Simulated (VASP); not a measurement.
Wanted: the native input for a VASP 6.6.1 run.

```
Task                                : relaxation of the atoms
Functional                          : LDA
Potentials or basis                 : VASP PAW LDA potentials, release 64 (C, Si)
Cutoff                              : 520 eV
k mesh                              : 9 × 9 × 1
Occupations                         : gaussian, width 0.05 eV
Spin                                : collinear spin
Starting moments                    : [0.0, 0.0, 0.0, 0.0, 2.0, 0.0, 0.0, 0.0, 0.0] μB
Dipole correction                   : yes
Atoms held fixed (from 0)           : [0, 1, 2, 3, 5, 6, 7, 8]
Further INCAR settings              : ALGO = Normal; EDIFF = 1e-07; IBRION = 2; EDIFFG = -0.025; NSW = 36
Atoms held along some axes (from 0) : atom 4 along a and b
```

The structure of Si4C5 lies in POSCAR:

```
Si4C5
1.0
    3.0563072983      0.0000000000      0.0000000000
   -1.5281536492      2.6468397621      0.0000000000
    0.0000000000      0.0000000000     23.6378374631
C Si
5 4
Selective dynamics
Direct
    0.3333333333      0.6666666667      0.1692202176  F F F
    0.6666666667      0.3333333333      0.2753282571  F F F
    0.3333333333      0.6666666667      0.3826369403  F F F
    0.6666666667      0.3333333333      0.4898183375  F F F
    0.3333333333      0.6666666667      0.5930253766  F F T
    0.6666666667      0.3333333333      0.1955786881  F F F
    0.3333333333      0.6666666667      0.3016867276  F F F
    0.6666666667      0.3333333333      0.4074705945  F F F
    0.3333333333      0.6666666667      0.5134918743  F F F
```

The input as run:

INCAR

```
SYSTEM = Si4C5
ALGO = Normal ; DIPOL = 0.5 0.5 0.370
EDIFF = 1E-7 ; EDIFFG = -0.025
ENCUT = 520 ; GGA = CA
IBRION = 2 ; IDIPOL = 3
ISIF = 2 ; ISMEAR = 0
ISPIN = 2 ; KPAR = 4
LASPH = .TRUE. ; LCHARG = .FALSE.
LDIPOL = .TRUE. ; LORBIT = 11
LREAL = .FALSE. ; LWAVE = .FALSE.
MAGMOM = 0 0 0 0 2 0 0 0 0 ; NELM = 150
NSW = 36 ; PREC = Accurate
SIGMA = 0.05
```

KPOINTS

```
k-points
0
G
  9 9 1
  0 0 0
```

Potentials or basis: VASP PAW LDA potentials, release 64 (C, Si).

The run is started by

```bash
$ cat potpaw_LDA.64/C/POTCAR potpaw_LDA.64/Si/POTCAR > POTCAR
$ mpirun -np 4 vasp_std > vasp.out
```

Results of the run:

```
Energy gained by relaxing                             : 0.3 meV/atom
Ionic steps                                           : 3
Net moment                                            : -0.79 μB per cell
Site moments                                          : C -0.37, -0.07, -0.01, +0.00, +0.07; Si +0.01, -0.01, +0.00 (each value once) μB
Valence electrons inside the program's atomic spheres : C 2.41, 2.55, 2.56, 2.05 (each value once); Si 1.72, 1.70, 1.75 (each value once)
```

Caveat: a moment this small can come from the mesh or the smearing.

Wall time 5.5 min on 4 MPI ranks on Intel(R) Xeon(R) 6975P-C (Granite Rapids), with other jobs on the host, peak memory 0.33 GiB a rank.
